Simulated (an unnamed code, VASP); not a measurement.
## Al4SbP3 in VASP and in the unnamed code

File POSCAR:

```
Al4SbP3
1.0
    3.9566225232      0.0000000000      0.0000000000
    0.0000000000      3.9566225232      0.0000000000
    0.0000000000      0.0000000000     11.1688103981
P Al Sb
3 4 1
Direct
    0.0000000000      0.0000000000      0.2350240480
    0.5000000000      0.5000000000      0.0000000000
    0.0000000000      0.0000000000      0.7649759520
    0.0000000000      0.5000000000      0.1173674920
    0.5000000000      0.0000000000      0.8826325080
    0.0000000000      0.5000000000      0.6470439371
    0.5000000000      0.0000000000      0.3529560629
    0.5000000000      0.5000000000      0.5000000000
```

The input INCAR.step1:

```
PREC = Accurate ; ENCUT = 520
ISMEAR = 0 ; SIGMA = 0.01
LREAL = F ; LASPH = T
NELM = 100 ; NBANDS = 26
GGA = PE ; ALGO = Normal
EDIFF = 1E-4 ; LWAVE = T
LCHARG = F
```

The input INCAR.step2:

```
PREC = Accurate ; ENCUT = 520
EDIFF = 1E-6 ; ISMEAR = 0
SIGMA = 0.01 ; LREAL = F
LASPH = T ; NELM = 100
ALGO = Normal ; ISIF = 2
LWAVE = F ; LCHARG = T
METAGGA = R2SCAN ; LMIXTAU = T
LELF = T ; LVHAR = T
NBANDS = 26 ; ISTART = 1
```

Contents of KPOINTS:

```
Automatic mesh
0
Gamma
  6 6 2
```

Input for the unnamed code:

```yaml
crystal:
  lattice:
    - [3.9566225232, 0.0, 0.0]
    - [0.0, 3.9566225232, 0.0]
    - [0.0, 0.0, 11.1688103981]
  atoms:
    - { symbol: P, position: [0.0, 0.0, 0.235024048] }
    - { symbol: Al, position: [0.0, 0.5, 0.117367492] }
    - { symbol: P, position: [0.5, 0.5, 0.0] }
    - { symbol: Al, position: [0.5, 0.0, 0.882632508] }
    - { symbol: P, position: [0.0, 0.0, 0.764975952] }
    - { symbol: Al, position: [0.0, 0.5, 0.6470439371] }
    - { symbol: Sb, position: [0.5, 0.5, 0.5] }
    - { symbol: Al, position: [0.5, 0.0, 0.3529560629] }
kpoints:
  mp_grid: { grid: [6, 6, 2] }
hamiltonian:
  xc: r2scan
scf:
  occupations: { method: fixed }
  n_extra_bands: 6
output:
  forces: true
  stress: true
  eigenvalues: true
```

Alike in both runs: task single point; functional r2SCAN; k mesh 6 × 6 × 2; no spin polarisation.

|  | VASP | unnamed code |
| --- | --- | --- |
| version | VASP 6.6.1 | unnamed code |
| potentials or method | VASP PAW PBE potentials, release 64 (P, Al, Sb) | plane waves, PAW |
| plane-wave cutoff (eV) | 520 | 500 |
| occupations | gaussian, width 0.01 eV | fixed |
| valence electrons in the cell | 32 | 42 |

|  | VASP | unnamed code | unnamed code less VASP |
| --- | --- | --- | --- |
| gap on the k mesh at the Fermi level (eV) | 0.90 | 0.91 | +0.012 |
| pressure (GPa) | 2.5 | 2.6 | +0.13 |
| rms of the force components (eV/Å) | 0.030 | 0.012 | -0.0177 |

VASP's potentials were made for PBE, not for r2SCAN. VASP's potentials hold 32 valence electrons a cell and the unnamed code's 42, so a difference there can come from the potentials and not from the codes.

Spin-orbit coupling is off throughout.

Time and hardware:

- unnamed code: 9.1 s of wall time on 2 threads of an Arm Neoverse V2, started by `dft run input.yaml --threads 2 --pin off --max-ram 3686MiB --backend cpu --events-out ev --progress --plain --runs-dir out`.

Each run was timed once on a host shared with other jobs, which can slow it. A time includes anything else that the run computed. The unnamed code was a development build. These times show the scale of the cost.
